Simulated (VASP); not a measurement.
# Ti (Im-3m) in VASP: a series of runs

Ti is run at these levels: PBE; tasks: single point.

Program: VASP 6.6.1. These are calculated values, not measurements. Logs are shortened: lines on timing, memory, paths and dates and some standing lists are left out, and cuts for length are marked.

## 1. The cell of the first run

The structure is cubic, space group Im-3m (No. 229). The conventional cell has a = 3.260 Å, b = 3.260 Å, c = 3.260 Å, α = 90.00°, β = 90.00°, γ = 90.00°. Ti (site symmetry m-3m) has 14 Ti at 2.82 to 3.26 Å within 3.7 Å.

This isn't the form of Ti at room conditions, which is hcp.

## 2. Single point, PBE

File INCAR:

```
SYSTEM = Ti
PREC = Accurate ; ENCUT = 500
EDIFF = 1E-6 ; ISMEAR = -1
SIGMA = 0.05 ; LREAL = .False.
LASPH = .True. ; NELM = 120
ALGO = Normal ; ISIF = 2
LWAVE = .False. ; LCHARG = .False.
GGA = PE ; NBANDS = 12
GGA_COMPAT = .False.
```

File KPOINTS:

```
regular mesh
0
Gamma
  11 11 11
  0 0 0
```

File POSCAR:

```
Ti
1.0
   -1.6299862453      1.6299862453      1.6299862453
    1.6299862453     -1.6299862453      1.6299862453
    1.6299862453      1.6299862453     -1.6299862453
Ti
1
Direct
    0.0000000000      0.0000000000      0.0000000000
```

Potentials or basis: VASP PAW PBE potentials, release 64 (Ti_sv).

On the command line:

```sh
> cat potpaw_PBE.64/Ti_sv/POTCAR > POTCAR
> mpirun -np 1 vasp_std > vasp.out
```

OUTCAR:

```text
SYSTEM = Ti
   PREC = Accurate
   ENCUT = 500
   EDIFF = 1E-6
   ISMEAR = -1
   LREAL = .False.
   LASPH = .True.
   NELM = 120
   ISIF = 2
   GGA = PE

 ion  position               nearest neighbor table
   1  0.000  0.000  0.000-

  LATTYP: Found a body centered cubic cell.
 ALAT       =     3.2599724906

  Lattice vectors:

 A1 = (  -1.6299862453,   1.6299862453,   1.6299862453)
 A2 = (   1.6299862453,  -1.6299862453,   1.6299862453)
 A3 = (   1.6299862453,   1.6299862453,  -1.6299862453)

Analysis of symmetry for initial positions (statically):
=====================================================================
 Subroutine PRICEL returns:
 Original cell was already a primitive cell.

 Routine SETGRP: Setting up the symmetry group for a
 body centered cubic supercell.

 Subroutine GETGRP returns: Found 48 space group operations
 (whereof 48 operations were pure point group operations)
 out of a pool of 48 trial point group operations.

The static configuration has the point symmetry O_h .

Analysis of symmetry for dynamics (positions and initial velocities):
=====================================================================
 Subroutine PRICEL returns:
 Original cell was already a primitive cell.

 Routine SETGRP: Setting up the symmetry group for a
 body centered cubic supercell.

 Subroutine GETGRP returns: Found 48 space group operations
 (whereof 48 operations were pure point group operations)
 out of a pool of 48 trial point group operations.

The dynamic configuration has the point symmetry O_h .

 Subroutine INISYM returns: Found 48 space group operations
 (whereof 48 operations are pure point group operations),
 and found     1 'primitive' translations

----------------------------------------------------------------------------------------

                                     Primitive cell

  volume of cell :      17.3225

  direct lattice vectors                    reciprocal lattice vectors
    -1.629986245  1.629986245  1.629986245     0.000000000  0.306751055  0.306751055
     1.629986245 -1.629986245  1.629986245     0.306751055  0.000000000  0.306751055
     1.629986245  1.629986245 -1.629986245     0.306751055  0.306751055  0.000000000

  length of vectors
     2.823218992  2.823218992  2.823218992     0.433811502  0.433811502  0.433811502

  position of ions in fractional coordinates (direct lattice)
     0.000000000  0.000000000  0.000000000

  ion indices of the primitive-cell ions
   primitive index   ion index
                 1           1

----------------------------------------------------------------------------------------

 KPOINTS: regular mesh

Automatic generation of k-mesh.
 Grid dimensions read from file:
 generate k-points for:   11   11   11

 Generating k-lattice:

  Cartesian coordinates                     Fractional coordinates (reciprocal lattice)
     0.000000000  0.027886460  0.027886460     0.090909091  0.000000000  0.000000000
     0.027886460  0.000000000  0.027886460     0.000000000  0.090909091  0.000000000
     0.027886460  0.027886460  0.000000000     0.000000000  0.000000000  0.090909091

  Length of vectors
     0.039437409  0.039437409  0.039437409

  Shift w.r.t. Gamma in fractional coordinates (k-lattice)
     0.000000000  0.000000000  0.000000000

 Subroutine IBZKPT returns following result:
 ===========================================

 Found     56 irreducible k-points:

 Following reciprocal coordinates:
            Coordinates               Weight
  0.000000  0.000000  0.000000      1.000000
  0.090909  0.000000  0.000000     12.000000
  0.181818  0.000000  0.000000     12.000000
  0.272727  0.000000  0.000000     12.000000
  0.363636  0.000000  0.000000     12.000000
  0.454545  0.000000  0.000000     12.000000
[... 16 lines left out ...]
  0.272727  0.181818  0.090909     48.000000
  0.363636  0.181818  0.090909     24.000000
 [... further k-points ...]
   k-points           NKPTS =     56   k-points in BZ     NKDIM =     56   number of bands    NBANDS=     12
   number of dos      NEDOS =    301   number of ions     NIONS =      1
   total plane-waves  NPLWV =  13824
   dimension x,y,z NGX =    24 NGY =   24 NGZ =   24
   dimension x,y,z NGXF=    48 NGYF=   48 NGZF=   48
   ions per type =               1
   NGX,Y,Z   is equivalent  to a cutoff of  14.13, 14.13, 14.13 a.u.
   NGXF,Y,Z  is equivalent  to a cutoff of  28.26, 28.26, 28.26 a.u.
 SYSTEM =  Ti
   PREC   = accura    normal or accurate (medium, high low for compatibility)
   ISTART =      0    job   : 0-new  1-cont  2-samecut
   ICHARG =      2    charge: 1-file 2-atom 10-const
   ISPIN  =      1    spin polarized calculation?
   LNONCOLLINEAR =      F non collinear calculations
   LSORBIT =      F    spin-orbit coupling
   LASPH  =      T    aspherical Exc in radial PAW
   ENCUT  =  500.0 eV  36.75 Ry    6.06 a.u.   5.15  5.15  5.15*2*pi/ulx,y,z
   NELM   =    120;   NELMIN=  2; NELMDL= -5     # of ELM steps
   EDIFF  = 0.1E-05   stopping-criterion for ELM
   LREAL  =      F    real-space projection
   EDIFFG = 0.1E-04   stopping-criterion for IOM
   NSW    =      0    number of steps for IOM
   IBRION =     -1    ionic relax: 0-MD 1-quasi-New 2-CG
   NFREE  =      0    steps in history (QN), initial steepest desc. (CG)
   ISIF   =      2    stress and relaxation
   ISYM   =      2    0-nonsym 1-usesym 2-fastsym
   POTIM  = 0.5000    time-step for ionic-motion
   TEBEG  =    0.0;   TEEND  =   0.0 temperature during run
   PSTRESS=    0.0 pullay stress
   NELECT =      12.0000    total number of electrons
   NUPDOWN=      -1.0000    fix difference up-down
   EMIN   =  10.00;   EMAX   =-10.00  energy-range for DOS
   EFERMI =   0.00;   METHOD = LEGACY
   ISMEAR =    -1;   SIGMA  =   0.05  broadening in eV -4-tet -1-fermi 0-gaus
   EFERMI_NEDOS =   21; number of points for ismear=-14 and -15
   IALGO  =     38    algorithm
   IMIX   =      4    mixing-type and parameters
     AMIX     =   0.40;   BMIX     =  1.00
     AMIX_MAG =   1.60;   BMIX_MAG =  1.00
  volume/ion in A,a.u.               =      17.32       116.90
  Fermi-wavevector in a.u.,A,eV,Ry     =   1.448543  2.737349 28.548779  2.098276
  Thomas-Fermi vector in A             =   2.566372
   LORBIT       =      0    0 simple, 1 ext, 2 COOP (PROOUT), +10 PAW based schemes
   GGA     = PE    functional components
   LHFCALC =     F    Hartree Fock is set to
   AEXX    =    0.0000 exact exchange contribution
   IVDW    =     0    specifies the selected vdW correction
   LEPSILON=     F    determine dielectric tensor
   LRPA    =     F    only Hartree local field effects (RPA)
 non-spin polarized calculation
  energy-cutoff  :      500.00
  volume of cell :       17.32
 maximum number of plane-waves:       451
 NGX is ok and might be reduce to    24

 number of electron      11.9999997 magnetization

 Free energy of the ion-electron system (eV)
  ---------------------------------------------------
  ext. energy  EPLUGINS =         0.00000000
  ---------------------------------------------------
  free energy    TOTEN  =        -7.73309471 eV

  energy without entropy =       -7.71131098  energy(sigma->0) =       -7.72220284

 E-fermi :   8.1094     XC(G=0): -11.5051

 val. band max:        8.1042247535   @ k =  -0.4545  -0.4545   0.0909
 cond. band min:       8.1242701336   @ k =  -0.4545  -0.4545   0.0909
 fundamental gap:      0.0200453801
 Fermi energy:         8.1093997413

 k-point     1 :       0.0000    0.0000    0.0000
  band No.  band energies     occupation
      1     -48.4042      2.00000
      2     -24.2581      2.00000
      3     -24.2581      2.00000
      4     -24.2581      2.00000
      5       2.1543      2.00000
      6       9.1098      0.00000
      7       9.1098      0.00000
      8       9.1098      0.00000
      9      10.8729      0.00000
     10      10.8729      0.00000
     11      25.5435      0.00000
     12      25.5435      0.00000

 k-point     2 :       0.0909    0.0000    0.0000
  band No.  band energies     occupation
      1     -48.3938      2.00000
      2     -24.3141      2.00000
      3     -24.2754      2.00000
      4     -24.2585      2.00000
      5       2.4360      2.00000
      6       8.9826      0.00000
      7       9.0681      0.00000
      8       9.3146      0.00000
      9      10.7338      0.00000
     10      10.8813      0.00000
     11      25.0949      0.00000
     12      25.4870      0.00000

 k-point     3 :       0.1818    0.0000    0.0000
  band No.  band energies     occupation
      1     -48.3657      2.00000
      2     -24.4623      2.00000
      3     -24.3213      2.00000
      4     -24.2594      2.00000
      5       3.2258      2.00000
      6       8.6586      0.00003
      7       8.8475      0.00000
      8       9.8969      0.00000
      9      10.5577      0.00000
     10      10.9180      0.00000
     11      23.6191      0.00000
     12      24.8509      0.00000

 k-point     4 :       0.2727    0.0000    0.0000
  band No.  band energies     occupation
      1     -48.3288      2.00000
      2     -24.6523      2.00000
      3     -24.3810      2.00000
      4     -24.2607      2.00000
      5       4.3242      2.00000
      6       8.2665      0.08275
      7       8.4999      0.00081
      8      10.6179      0.00000
      9      10.7518      0.00000
     10      10.9997      0.00000
     11      21.3026      0.00000
     12      23.5539      0.00000

 k-point     5 :       0.3636    0.0000    0.0000
  band No.  band energies     occupation
      1     -48.2946      2.00000
      2     -24.8230      2.00000
      3     -24.4353      2.00000
      4     -24.2618      2.00000
      5       5.2709      2.00000
      6       7.9332      1.94270
      7       8.5403      0.00036
      8      10.7852      0.00000
      9      11.1126      0.00000
     10      11.6706      0.00000
     11      18.8715      0.00000
     12      22.3331      0.00000
[... 228 lines left out ...]
      1     -48.3836      2.00000
      2     -24.3331      2.00000
      3     -24.2929      2.00000
      4     -24.2929      2.00000
      5       2.7106      2.00000
      6       9.0681      0.00000
      7       9.0681      0.00000
      8       9.3162      0.00000
      9      10.3948      0.00000
     10      11.0442      0.00000
     11      24.5963      0.00000
     12      25.9374      0.00000

 k-point    22 :       0.1818    0.1818    0.0909
  band No.  band energies     occupation
      1     -48.2920      2.00000
      2     -24.7791      2.00000
      3     -24.4258      2.00000
      4     -24.3453      2.00000
      5       5.8520      2.00000
      6       7.7044      1.99939
      7       7.8240      1.99339
      8      10.8811      0.00000
      9      11.1258      0.00000
     10      12.5620      0.00000
     11      20.2700      0.00000
     12      20.4677      0.00000

 k-point    23 :       0.2727    0.1818    0.0909
  band No.  band energies     occupation
      1     -48.2721      2.00000
      2     -24.8113      2.00000
      3     -24.5147      2.00000
      4     -24.3613      2.00000
      5       6.5565      2.00000
      6       7.5511      1.99997
      7       7.8917      1.97461
      8      10.9966      0.00000
      9      11.2243      0.00000
     10      13.7150      0.00000
     11      18.0070      0.00000
     12      19.5833      0.00000

 k-point    24 :       0.3636    0.1818    0.0909
  band No.  band energies     occupation
      1     -48.2646      2.00000
      2     -24.8130      2.00000
      3     -24.5596      2.00000
      4     -24.3658      2.00000
      5       6.6530      2.00000
      6       7.5168      1.99999
      7       8.1588      0.54250
      8      11.0576      0.00000
      9      11.2520      0.00000
     10      14.4645      0.00000
     11      16.7381      0.00000
     12      19.2747      0.00000

 [... further k-points ...]

------------------------ aborting loop because EDIFF is reached ----------------------------------------

  FORCE on cell =-STRESS in cart. coord.  units (eV):
  Direction    XX          YY          ZZ          XY          YZ          ZX
  --------------------------------------------------------------------------------------
  -------------------------------------------------------------------------------------
  Total       -0.0844587     -0.0844587     -0.0844587     -0.0000000     -0.0000000     -0.0000000
  in kB       -7.8116596     -7.8116596     -7.8116596     -0.0000000     -0.0000000     -0.0000000
  external PRESSURE =      -7.8116596 kB  Pullay stress =       0.0000000 kB

 VOLUME and BASIS-vectors are now :
 -----------------------------------------------------------------------------
  energy-cutoff  :      500.00
  volume of cell :       17.32
      direct lattice vectors                 reciprocal lattice vectors
    -1.629986245  1.629986245  1.629986245     0.000000000  0.306751055  0.306751055
     1.629986245 -1.629986245  1.629986245     0.306751055  0.000000000  0.306751055
     1.629986245  1.629986245 -1.629986245     0.306751055  0.306751055  0.000000000

 POSITION                                       TOTAL-FORCE (eV/Angst)
 -----------------------------------------------------------------------------------
      0.00000      0.00000      0.00000         0.000000      0.000000      0.000000
 -----------------------------------------------------------------------------------
    total drift:                                0.000000      0.000000      0.000000

  FREE ENERGIE OF THE ION-ELECTRON SYSTEM (eV)
  ---------------------------------------------------
  free  energy   TOTEN  =        -7.7330947079 eV

  energy  without entropy=       -7.7113109804  energy(sigma->0) =       -7.72220284
```

Run time: 8.2 s. Hardware: 1 thread of Intel Xeon Platinum 8488C (Sapphire Rapids), shared host; peak memory 0.14 GiB.

Results:

```
Free energy            : -7.7331 eV
Pressure               : -0.8 GPa
Band gap on the k mesh : zero (bands 6 and 7 overlap by 1.60 eV)
```

## 3. Single point, PBE

This run uses another cell than the first one, of 18.38 Å³/atom.

INCAR is that of step 2.

KPOINTS is that of step 2.

File POSCAR:

```
Ti
1.0
   -1.6625945817      1.6625945817      1.6625945817
    1.6625945817     -1.6625945817      1.6625945817
    1.6625945817      1.6625945817     -1.6625945817
Ti
1
Direct
    0.0000000000      0.0000000000      0.0000000000
```

Potentials or basis: VASP PAW PBE potentials, release 64 (Ti_sv).

On the command line:

```sh
> cat potpaw_PBE.64/Ti_sv/POTCAR > POTCAR
> mpirun -np 1 vasp_std > vasp.out
```

Wall time 8.9 s (1 thread of Intel Xeon Platinum 8488C (Sapphire Rapids), shared host); peak memory 0.14 GiB.

It converged, with:

```
Free energy            : -7.7097 eV
Pressure               : -6.3 GPa
Band gap on the k mesh : zero (bands 6 and 7 overlap by 1.50 eV)
```

Levels at points of the mesh, in eV from the Fermi level:
```tsv
k point	band 2	band 3	band 4	band 5	band 6	band 7	band 8	band 9	band 10	band 11
(0.00, 0.00, 0.00)	-32.56	-32.56	-32.56	-5.82	0.94	0.94	0.94	2.58	2.58	17.01
```

Caveat: the cell stands under tension.

## 4. Single point, PBE

This run uses another cell than the first one, of 17.68 Å³/atom.

File INCAR:

```
SYSTEM = Ti
PREC = Accurate ; ENCUT = 500
EDIFF = 1E-6 ; ISMEAR = 0
SIGMA = 0.018000000000000002 ; LREAL = .False.
LASPH = .True. ; NELM = 120
ALGO = Normal ; ISIF = 2
LWAVE = .False. ; LCHARG = .False.
GGA = PE ; NBANDS = 12
GGA_COMPAT = .False.
```

KPOINTS is that of step 3.

File POSCAR:

```
Ti
1.0
   -1.6410000000      1.6410000000      1.6410000000
    1.6410000000     -1.6410000000      1.6410000000
    1.6410000000      1.6410000000     -1.6410000000
Ti
1
Direct
    0.0000000000      0.0000000000      0.0000000000
```

On the command line:

```sh
> cat potpaw_PBE.64/Ti_sv/POTCAR > POTCAR
> mpirun -np 1 vasp_std > vasp.out
```

Run time: 8.8 s. Hardware: 1 thread of Intel Xeon Platinum 8488C (Sapphire Rapids), shared host; peak memory 0.14 GiB.

The run converged. Its results:

- Free energy: -7.7159 eV
- Pressure: -3.2 GPa
- Band gap on the k mesh: zero (bands 6 and 7 overlap by 1.57 eV)

Levels at points of the mesh, in eV from the Fermi level:
```tsv
k point	band 4	band 5	band 6	band 7	band 8	band 9
(0.00, 0.00, 0.00)	-32.42	-5.91	0.99	0.99	0.99	2.71
```

Caveat: the cell stands under tension.

## 5. Overview

```tsv
cell	smearing	gap on the mesh (eV)	pressure (GPa)
a = 2.823 Å, angles 109.5°, 1 atom	fermi-dirac 0.05 eV	none	-0.8
a = 2.880 Å, angles 109.5°, 1 atom	fermi-dirac 0.05 eV	none	-6.3
a = 2.842 Å, angles 109.5°, 1 atom	gaussian 0.018 eV	none	-3.2
```

Alike in all rows: task single point; level PBE; potentials or basis VASP PAW PBE potentials, release 64 (Ti_sv); no spin polarisation; k mesh 11 × 11 × 11; cutoff (eV) 500.

Caveats: the cell stands under tension (at least some runs).

Absolute energies hang on the potentials; compare differences alone.

The gap in the log of VASP goes by the Fermi energy; the results here count the filled bands.